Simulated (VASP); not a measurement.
# Rh (P6_3/mmc) in VASP: a series of runs

Runs on Rh. Level: PBE. Tasks: single point.

Program: VASP 6.6.1. These are calculated values, not measurements. Logs are shortened: lines on timing, memory, paths and dates and some standing lists are left out, and cuts for length are marked.

## (1) The cell of the first run

The structure is hexagonal, space group P6_3/mmc (No. 194). Conventional cell: a = 2.830 Å, b = 2.830 Å, c = 4.561 Å, α = 90.00°, β = 90.00°, γ = 120.00°. Rh (site symmetry -6m2) has 12 Rh at 2.81 to 2.83 Å within 3.7 Å.

This isn't the form of Rh at room conditions, which is fcc.

## (2) Single point, PBE (15.82 Å³/atom)

INCAR reads:

```
SYSTEM = Rh
PREC = Accurate ; ENCUT = 520
EDIFF = 1E-7 ; ISMEAR = -1
SIGMA = 0.1 ; LREAL = .FALSE.
LASPH = .TRUE. ; NELM = 60
ALGO = Normal ; ISIF = 2
LWAVE = .FALSE. ; LCHARG = .FALSE.
GGA = PE ; NBANDS = 22
```

KPOINTS reads:

```
regular mesh
0
G
  22 22 12
  0 0 0
```

POSCAR reads:

```
Rh
1.0
    2.8303373116      0.0000000000      0.0000000000
   -1.4151686558      2.4511440132      0.0000000000
    0.0000000000      0.0000000000      4.5614515319
Rh
2
Direct
    0.3333333333      0.6666666667      0.2500000000
    0.6666666667      0.3333333333      0.7500000000
```

Potentials or basis: VASP PAW PBE potentials, release 64 (Rh_pv).

On the command line:

```sh
$ cat potpaw_PBE.64/Rh_pv/POTCAR > POTCAR
$ mpirun -np 1 vasp_std > vasp.out
```

OUTCAR:

```text
SYSTEM = Rh
   PREC = Accurate
   ENCUT = 520
   EDIFF = 1E-7
   ISMEAR = -1
   LREAL = .FALSE.
   LASPH = .TRUE.
   NELM = 60
   ISIF = 2
   GGA = PE

 ion  position               nearest neighbor table
   1  0.333  0.667  0.250-   2 2.81   2 2.81   2 2.81   2 2.81   2 2.81   2 2.81
   2  0.667  0.333  0.750-   1 2.81   1 2.81   1 2.81   1 2.81   1 2.81   1 2.81

  LATTYP: Found a hexagonal cell.
 ALAT       =     2.8303373116
 C/A-ratio  =     1.6116282371

  Lattice vectors:

 A1 = (   2.8303373116,   0.0000000000,   0.0000000000)
 A2 = (  -1.4151686558,   2.4511440132,   0.0000000000)
 A3 = (   0.0000000000,   0.0000000000,   4.5614515319)

Analysis of symmetry for initial positions (statically):
=====================================================================
 Subroutine PRICEL returns:
 Original cell was already a primitive cell.

 Routine SETGRP: Setting up the symmetry group for a
 hexagonal supercell.

 Subroutine GETGRP returns: Found 24 space group operations
 (whereof 12 operations were pure point group operations)
 out of a pool of 24 trial point group operations.

The static configuration has the point symmetry D_3d.
 The point group associated with its full space group is D_6h.

Analysis of symmetry for dynamics (positions and initial velocities):
=====================================================================
 Subroutine PRICEL returns:
 Original cell was already a primitive cell.

 Routine SETGRP: Setting up the symmetry group for a
 hexagonal supercell.

 Subroutine GETGRP returns: Found 24 space group operations
 (whereof 12 operations were pure point group operations)
 out of a pool of 24 trial point group operations.

The dynamic configuration has the point symmetry D_3d.
 The point group associated with its full space group is D_6h.

 Subroutine INISYM returns: Found 24 space group operations
 (whereof 12 operations are pure point group operations),
 and found     1 'primitive' translations

----------------------------------------------------------------------------------------

                                     Primitive cell

  volume of cell :      31.6454

  direct lattice vectors                    reciprocal lattice vectors
     2.830337312  0.000000000  0.000000000     0.353314778  0.203986382  0.000000000
    -1.415168656  2.451144013  0.000000000     0.000000000  0.407972765  0.000000000
     0.000000000  0.000000000  4.561451532     0.000000000  0.000000000  0.219228461

  length of vectors
     2.830337312  2.830337312  4.561451532     0.407972765  0.407972765  0.219228461

  position of ions in fractional coordinates (direct lattice)
     0.333333333  0.666666667  0.250000000
     0.666666667  0.333333333  0.750000000

  ion indices of the primitive-cell ions
   primitive index   ion index
                 1           1
                 2           2

----------------------------------------------------------------------------------------

 KPOINTS: regular mesh

Automatic generation of k-mesh.
 Grid dimensions read from file:
 generate k-points for:   22   22   12

 Generating k-lattice:

  Cartesian coordinates                     Fractional coordinates (reciprocal lattice)
     0.016059763  0.009272108  0.000000000     0.045454545  0.000000000  0.000000000
     0.000000000  0.018544217  0.000000000     0.000000000  0.045454545  0.000000000
     0.000000000  0.000000000  0.018269038     0.000000000  0.000000000  0.083333333

  Length of vectors
     0.018544217  0.018544217  0.018269038

  Shift w.r.t. Gamma in fractional coordinates (k-lattice)
     0.000000000  0.000000000  0.000000000

 Subroutine IBZKPT returns following result:
 ===========================================

 Found    364 irreducible k-points:

 Following reciprocal coordinates:
            Coordinates               Weight
  0.000000  0.000000  0.000000      1.000000
  0.045455  0.000000  0.000000      6.000000
  0.090909  0.000000  0.000000      6.000000
  0.136364  0.000000  0.000000      6.000000
  0.181818 -0.000000  0.000000      6.000000
  0.227273  0.000000  0.000000      6.000000
[... 16 lines left out ...]
  0.090909  0.090909  0.000000      6.000000
  0.136364  0.090909  0.000000     12.000000
 [... further k-points ...]
   k-points           NKPTS =    364   k-points in BZ     NKDIM =    364   number of bands    NBANDS=     22
   number of dos      NEDOS =    301   number of ions     NIONS =      2
   total plane-waves  NPLWV =  20736
   dimension x,y,z NGX =    24 NGY =   24 NGZ =   36
   dimension x,y,z NGXF=    48 NGYF=   48 NGZF=   72
   ions per type =               2
   NGX,Y,Z   is equivalent  to a cutoff of  14.10, 14.10, 13.12 a.u.
   NGXF,Y,Z  is equivalent  to a cutoff of  28.19, 28.19, 26.24 a.u.
 SYSTEM =  Rh
   PREC   = accura    normal or accurate (medium, high low for compatibility)
   ISTART =      0    job   : 0-new  1-cont  2-samecut
   ICHARG =      2    charge: 1-file 2-atom 10-const
   ISPIN  =      1    spin polarized calculation?
   LNONCOLLINEAR =      F non collinear calculations
   LSORBIT =      F    spin-orbit coupling
   LASPH  =      T    aspherical Exc in radial PAW
   ENCUT  =  520.0 eV  38.22 Ry    6.18 a.u.   5.26  5.26  8.48*2*pi/ulx,y,z
   NELM   =     60;   NELMIN=  2; NELMDL= -5     # of ELM steps
   EDIFF  = 0.1E-06   stopping-criterion for ELM
   LREAL  =      F    real-space projection
   EDIFFG = 0.1E-05   stopping-criterion for IOM
   NSW    =      0    number of steps for IOM
   IBRION =     -1    ionic relax: 0-MD 1-quasi-New 2-CG
   NFREE  =      0    steps in history (QN), initial steepest desc. (CG)
   ISIF   =      2    stress and relaxation
   ISYM   =      2    0-nonsym 1-usesym 2-fastsym
   POTIM  = 0.5000    time-step for ionic-motion
   TEBEG  =    0.0;   TEEND  =   0.0 temperature during run
   PSTRESS=    0.0 pullay stress
   NELECT =      30.0000    total number of electrons
   NUPDOWN=      -1.0000    fix difference up-down
   EMIN   =  10.00;   EMAX   =-10.00  energy-range for DOS
   EFERMI =   0.00;   METHOD = LEGACY
   ISMEAR =    -1;   SIGMA  =   0.10  broadening in eV -4-tet -1-fermi 0-gaus
   EFERMI_NEDOS =   21; number of points for ismear=-14 and -15
   IALGO  =     38    algorithm
   IMIX   =      4    mixing-type and parameters
     AMIX     =   0.40;   BMIX     =  1.00
     AMIX_MAG =   1.60;   BMIX_MAG =  1.00
  volume/ion in A,a.u.               =      15.82       106.78
  Fermi-wavevector in a.u.,A,eV,Ry     =   1.608219  3.039093 35.189683  2.586369
  Thomas-Fermi vector in A             =   2.704123
   LORBIT       =      0    0 simple, 1 ext, 2 COOP (PROOUT), +10 PAW based schemes
   GGA     = PE    functional components
   LHFCALC =     F    Hartree Fock is set to
   AEXX    =    0.0000 exact exchange contribution
   IVDW    =     0    specifies the selected vdW correction
   LEPSILON=     F    determine dielectric tensor
   LRPA    =     F    only Hartree local field effects (RPA)
 non-spin polarized calculation
  energy-cutoff  :      520.00
  volume of cell :       31.65
 maximum number of plane-waves:       868
 NGX is ok and might be reduce to    24

 number of electron      29.9999993 magnetization

 Free energy of the ion-electron system (eV)
  ---------------------------------------------------
  ext. energy  EPLUGINS =         0.00000000
  ---------------------------------------------------
  free energy    TOTEN  =       -14.24815055 eV

  energy without entropy =      -14.10942774  energy(sigma->0) =      -14.17878915

 E-fermi :   9.5714     XC(G=0): -13.1413

 val. band max:        9.5681327468   @ k =   0.3636   0.0455   0.3333
 cond. band min:       9.5723463611   @ k =   0.3636   0.0909   0.2500
 fundamental gap:      0.0042136143
 Fermi energy:         9.5714446230

 k-point     1 :       0.0000    0.0000    0.0000
  band No.  band energies     occupation
      1     -37.0808      2.00000
      2     -36.6751      2.00000
      3     -36.6751      2.00000
      4     -36.6198      2.00000
      5     -36.6066      2.00000
      6     -36.6066      2.00000
[... 14 lines left out ...]
     21      27.5391      0.00000
     22      27.9233      0.00000

 k-point     2 :       0.0455    0.0000    0.0000
  band No.  band energies     occupation
      1     -37.0779      2.00000
      2     -36.6817      2.00000
      3     -36.6773      2.00000
      4     -36.6210      2.00000
      5     -36.6134      2.00000
      6     -36.6077      2.00000
[... 14 lines left out ...]
     21      27.6081      0.00000
     22      27.9130      0.00000

 k-point     3 :       0.0909    0.0000    0.0000
  band No.  band energies     occupation
      1     -37.0693      2.00000
      2     -36.7007      2.00000
      3     -36.6836      2.00000
      4     -36.6332      2.00000
      5     -36.6249      2.00000
      6     -36.6109      2.00000
[... 14 lines left out ...]
     21      27.6631      0.00000
     22      27.7986      0.00000

 k-point     4 :       0.1364    0.0000    0.0000
  band No.  band energies     occupation
      1     -37.0552      2.00000
      2     -36.7308      2.00000
      3     -36.6933      2.00000
      4     -36.6643      2.00000
      5     -36.6313      2.00000
      6     -36.6160      2.00000
[... 14 lines left out ...]
     21      27.2595      0.00000
     22      27.8835      0.00000

 k-point     5 :       0.1818   -0.0000    0.0000
  band No.  band energies     occupation
      1     -37.0364      2.00000
      2     -36.7695      2.00000
      3     -36.7056      2.00000
      4     -36.7038      2.00000
      5     -36.6403      2.00000
      6     -36.6227      2.00000
[... 417 lines left out ...]
 k-point    22 :       0.4545    0.0455    0.0000
  band No.  band energies     occupation
      1     -36.9961      2.00000
      2     -36.9253      2.00000
      3     -36.8846      2.00000
      4     -36.7782      2.00000
      5     -36.7341      2.00000
      6     -36.6694      2.00000
[... 14 lines left out ...]
     21      21.5645      0.00000
     22      22.5116      0.00000

 k-point    23 :       0.0909    0.0909    0.0000
  band No.  band energies     occupation
      1     -37.0470      2.00000
      2     -36.7429      2.00000
      3     -36.7117      2.00000
      4     -36.6701      2.00000
      5     -36.6351      2.00000
      6     -36.6227      2.00000
[... 14 lines left out ...]
     21      25.9228      0.00000
     22      28.1937      0.00000

 k-point    24 :       0.1364    0.0909    0.0000
  band No.  band energies     occupation
      1     -37.0286      2.00000
      2     -36.7763      2.00000
      3     -36.7411      2.00000
      4     -36.6911      2.00000
      5     -36.6442      2.00000
      6     -36.6321      2.00000
[... 14 lines left out ...]
     21      24.9388      0.00000
     22      27.6522      0.00000

 [... further k-points ...]
[... 5 lines left out ...]
  --------------------------------------------------------------------------------------
  -------------------------------------------------------------------------------------
  Total       -4.1321668     -4.1321668     -4.2677674      0.0000000      0.0000000      0.0000000
  in kB     -209.2080222   -209.2080222   -216.0733627      0.0000000      0.0000000      0.0000000
  external PRESSURE =    -211.4964690 kB  Pullay stress =       0.0000000 kB

 VOLUME and BASIS-vectors are now :
 -----------------------------------------------------------------------------
  energy-cutoff  :      520.00
  volume of cell :       31.65
      direct lattice vectors                 reciprocal lattice vectors
     2.830337312  0.000000000  0.000000000     0.353314778  0.203986382  0.000000000
    -1.415168656  2.451144013  0.000000000     0.000000000  0.407972765  0.000000000
     0.000000000  0.000000000  4.561451532     0.000000000  0.000000000  0.219228461

 POSITION                                       TOTAL-FORCE (eV/Angst)
 -----------------------------------------------------------------------------------
     -0.00000      1.63410      1.14036         0.000000     -0.000000      0.000000
      1.41517      0.81705      3.42109        -0.000000      0.000000      0.000000
 -----------------------------------------------------------------------------------
    total drift:                               -0.000000      0.000000     -0.000000

  FREE ENERGIE OF THE ION-ELECTRON SYSTEM (eV)
  ---------------------------------------------------
  free  energy   TOTEN  =       -14.2481505523 eV

  energy  without entropy=      -14.1094277400  energy(sigma->0) =      -14.17878915
```

It took 5.3 min on 1 thread of Oxide Virtual Turin-like, shared host; peak memory 0.27 GiB.

What came out:

- Free energy: -14.2482 eV
- Pressure: -21.1 GPa
- Band gap on the k mesh: zero (bands 15 and 16 overlap by 1.88 eV)

Levels at points of the mesh, in eV from the Fermi level:
| k point | band 13 | band 14 | band 15 | band 16 | band 17 | band 18 |
| --- | --- | --- | --- | --- | --- | --- |
| (0.00, 0.00, 0.00) | -2.00 | -1.54 | -1.54 | 0.12 | 0.12 | 0.96 |
| (0.50, 0.00, 0.00) | -1.71 | 0.32 | 0.50 | 0.57 | 2.65 | 4.47 |
| (0.00, 0.00, 0.50) | -2.51 | -2.51 | -0.35 | -0.35 | -0.35 | -0.35 |
| (0.50, 0.00, 0.50) | -0.19 | -0.19 | 0.47 | 0.47 | 2.52 | 2.52 |

Caveat: the cell stands under tension.

## (3) Single point, PBE, non-collinear spin, zero start, spin-orbit coupling

This run uses another cell than the first one, of 14.13 Å³/atom.

INCAR reads:

```
PREC = Accurate
ENCUT = 520
EDIFF = 1E-7
ISMEAR = -1
SIGMA = 0.1
LREAL = False
LASPH = True
NELM = 150
ALGO = Normal
ISIF = 2
LWAVE = False
LCHARG = False
MAGMOM = 0 0 0 0 0 0
LORBIT = 11
LSORBIT = True
GGA_COMPAT = False
LORBMOM = True
LMAXMIX = 4
GGA = PE
NBANDS = 42
```

KPOINTS reads:

```
Automatic mesh
0
Gamma
  13 13 7
```

POSCAR reads:

```
Rh
1.0
    2.7254121585      0.0000000000      0.0000000000
   -1.3627060792      2.3602761651      0.0000000000
    0.0000000000      0.0000000000      4.3923511923
Rh
2
Direct
    0.3333333333      0.6666666667      0.2500000000
    0.6666666667      0.3333333333      0.7500000000
```

Potentials or basis: VASP PAW PBE potentials, release 64 (Rh_pv).

On the command line:

```sh
$ cat potpaw_PBE.64/Rh_pv/POTCAR > POTCAR
$ mpirun -np 1 vasp_ncl > vasp.out
```

Run time: 4.5 min. Hardware: 1 thread of Oxide Virtual Turin-like, shared host; peak memory 0.25 GiB.

It converged, with:

| Property | Result |
| --- | --- |
| Free energy | -14.8104 eV |
| Pressure | 0.4 GPa |
| Net moment | 0.00 μB per cell |
| Valence electrons inside the program's atomic spheres | Rh 13.74 |

Stress tensor (GPa, compression positive):
```
0.35 0.00 0.00
0.00 0.35 0.00
0.00 0.00 0.43
```

Moments on the atoms (μB; x, y, z):
```
Rh  0.00 0.00 0.00
Rh  0.00 0.00 0.00
```
